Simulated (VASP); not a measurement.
SnS2, 3 atoms in the cell. Symmetry: P-3m1, No. 164, trigonal system. The conventional cell has a = 3.639 Å, b = 3.639 Å, c = 5.868 Å, α = 90.00°, β = 90.00°, γ = 120.00°. Sn (site symmetry -3m) has 6 S at 2.56 Å within 3.4 Å. S (site symmetry 3m) has 3 Sn at 2.56 Å within 3.4 Å. 

| Item | Value |
| --- | --- |
| Program | VASP 6.6.1 |
| Task | equation of state |
| Functional | PBE |
| Potentials or basis | VASP PAW PBE potentials, release 64 (Sn_d_GW, S_GW) |
| Cutoff | 450 eV |
| k mesh | 7 × 7 × 4 |
| Occupations | gaussian, width 0.03 eV |
| Spin | no spin polarisation |
| Tolerance level | tight |
| Purpose | choice of potentials |
| Eos scales | [0.91, 0.94, 0.97, 1.0, 1.03, 1.06, 1.09] |
| Further INCAR settings | ALGO = Normal; EDIFF = 1e-07; NSW = 0 |

Potentials or basis: VASP PAW PBE potentials, release 64 (Sn_d_GW, S_GW).

Launch:

```bash
$ cat potpaw_PBE.64/Sn_d_GW/POTCAR potpaw_PBE.64/S_GW/POTCAR > POTCAR
$ cp POSCAR.step1 POSCAR
$ mpirun -np 1 vasp_std > vasp.out
$ cp POSCAR.step2 POSCAR
$ mpirun -np 1 vasp_std > vasp.out
$ cp POSCAR.step3 POSCAR
$ mpirun -np 1 vasp_std > vasp.out
$ cp POSCAR.step4 POSCAR
$ mpirun -np 1 vasp_std > vasp.out
$ cp POSCAR.step5 POSCAR
$ mpirun -np 1 vasp_std > vasp.out
$ cp POSCAR.step6 POSCAR
$ mpirun -np 1 vasp_std > vasp.out
$ cp POSCAR.step7 POSCAR
$ mpirun -np 1 vasp_std > vasp.out
```

Hardware: 1 thread of Intel(R) Xeon(R) Platinum 8488C (Sapphire Rapids), on a shared host.

Q: How long does it take, and how much memory?

A: It took 3.7 min on 1 thread of Intel(R) Xeon(R) Platinum 8488C (Sapphire Rapids), with other jobs on the host, peak memory 0.2 GiB. Counts: k points 28.
